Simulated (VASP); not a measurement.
Se:

```xyz
3
Lattice="4.2927 0.0000 0.0000 -2.1463 3.7176 0.0000 0.0000 0.0000 5.0409" Properties=species:S:1:pos:R:3 pbc="T T T"
Se    0.9807    0.0000    1.6803
Se   -0.4904    0.8493    3.3606
Se    1.6560    2.8682    0.0000
```

Base run:

| Quantity | Value |
| --- | --- |
| Program | VASP 6.6.1 |
| Functional | r2SCAN |
| Potentials or basis | VASP PAW PBE potentials, release 64 (Se) |
| Cutoff | 550 eV |
| k mesh | 6 × 6 × 4 |
| Occupations | gaussian, width 0.01 eV |
| Spin | no spin polarisation |

Its results: band gap on the k mesh 1.06 eV (least direct gap 1.23 eV); pressure 0.8 GPa; largest force 0.041 eV/Å.

**Question.** The run is repeated on the same cell with these changes: functional from r2SCAN to PBE; cutoff from 550 eV to 500 eV; k mesh from 6 × 6 × 4 to 3 × 3 × 2. What comes out?

**Answer.** Band gap on the k mesh 0.95 eV; pressure 2.7 GPa; largest force 0.447 eV/Å.

Several settings changed at once.

Caveats: some runs use coarse meshes; the PAW data sets were made with another functional, which shifts forces and pressure a little (at least some runs).

A k mesh can miss the band edges.

Wall-clock times with 3 atoms in the input: PBE single point, 13 s; r2SCAN single point, 4.8 min. They ran on one MPI rank of Intel Xeon 8481C. Launch command: `mpirun -np 1 vasp_std > vasp.out`. Each time covers all that its run computed. The hosts were shared with other jobs, which can slow a run.
